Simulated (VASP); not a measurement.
HoMoN2: single point with PBE

The system is HoMoN2.

```
Ho Mo N
1.0
     3.98913    0.00000    0.00000
     0.00000    3.98913    0.00000
     0.00000    0.00000    3.21313
Ho Mo N
1 1 2
Cartesian
  1.9946 1.9946 0.0000
  0.0000 0.0000 1.6066
  1.9946 0.0000 1.6066
  0.0000 1.9946 1.6066
```

The cell was generated, and may not be a known phase.

```json
{"Program": "VASP 6.6.1", "Task": "single point", "Functional": "PBE", "Potentials or basis": "VASP PAW PBE potentials, release 64 (Ho_3, Mo_sv, N), 4f in core", "Cutoff": "600 eV", "k mesh": "10 × 10 × 12", "Occupations": "gaussian, width 0.1 eV", "Spin": "no spin polarisation"}
```

```json
{
 "Pressure": "0.2 GPa",
 "Band gap on the k mesh": "zero (an odd number of electrons rules out a gap without spin polarisation)"
}
```

Stress tensor (GPa, compression positive):
```
0.30 0.00 0.00
0.00 0.30 0.00
0.00 0.00 0.15
```

Levels at points of the mesh, in eV from the Fermi level:
```
           k point  band 13  band 14  band 15  band 16  band 17  band 18  band 19  band 20
(0.00, 0.00, 0.00)    -2.25    -2.00    -1.63    -1.46    -1.46    -0.27    -0.27     0.34
(0.50, 0.00, 0.00)    -3.54    -3.00    -2.91    -2.85     0.02     1.17     2.25     2.98
(0.50, 0.50, 0.00)    -4.24    -4.24    -3.15    -1.87     1.08     2.80     2.80     4.53
(0.00, 0.00, 0.50)    -4.62    -1.67    -1.67    -1.42    -1.42    -1.12     2.29     3.54
(0.50, 0.00, 0.50)    -3.84    -2.82    -2.44    -2.15     1.54     2.02     2.12     3.89
(0.50, 0.50, 0.50)    -5.28    -5.28    -0.97    -0.37     2.23     2.23     3.32     3.33
```

It took 4.4 min on 1 thread of AMD EPYC 7R43 64-Core Processor (Zen 3), on a shared host, peak memory 0.31 GiB.

Caveat: spin-orbit coupling is left out, which moves the levels of the heavy elements; the 4f electrons are frozen in the core, so they carry no moment and show no levels; an odd number of electrons without spin polarisation forces a metal; a magnetic or distorted state may lie lower; the run has no spin polarisation. With open d or f shells a metallic result of PBE can be an artefact of self-interaction; +U or a hybrid may open a gap.
